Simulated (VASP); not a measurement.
A run of VASP 6.6.1:

File INCAR:

```
PREC     = Accurate       # precision mode
ENCUT    = 500            # plane-wave cutoff, eV
EDIFF    = 1E-6           # SCF threshold, eV
ISMEAR   = -1             # smearing method
SIGMA    = 0.1            # smearing width, eV
LREAL    = False          # projectors in reciprocal space
LASPH    = True           # aspherical terms in the spheres
NELM     = 120            # most SCF steps
ALGO     = Normal         # electronic algorithm
ISIF     = 2              # what is computed and relaxed
LWAVE    = False          # write WAVECAR
LCHARG   = False          # write CHGCAR
GGA      = CA             # functional
NBANDS   = 17             # bands
GGA_COMPAT= False
```

KPOINTS

```
regular mesh
0
Gamma
  12 12 12
```

The input POSCAR:

```
Pt
1.0
    0.0000000000      2.8244091687      2.8244091687
    2.8244091687      0.0000000000      2.8244091687
    2.8244091687      2.8244091687      0.0000000000
Pt
2
Direct
   -0.1250000000     -0.1250000000     -0.1250000000
    0.1250000000      0.1250000000      0.1250000000
```

Potentials or basis: VASP PAW LDA potentials, release 64 (Pt).

Launch:

```bash
$ cat potpaw_LDA.64/Pt/POTCAR > POTCAR
$ mpirun -np 1 vasp_std > vasp.out
```

Hardware: 1 thread of Intel(R) Xeon(R) Processor (Emerald Rapids) (shared host).

Estimate the wall time of this run.

Wall time 32 s on 1 thread of Intel(R) Xeon(R) Processor (Emerald Rapids), on a shared host, peak memory 0.17 GiB. Counts: scf iterations 11, k points 72.
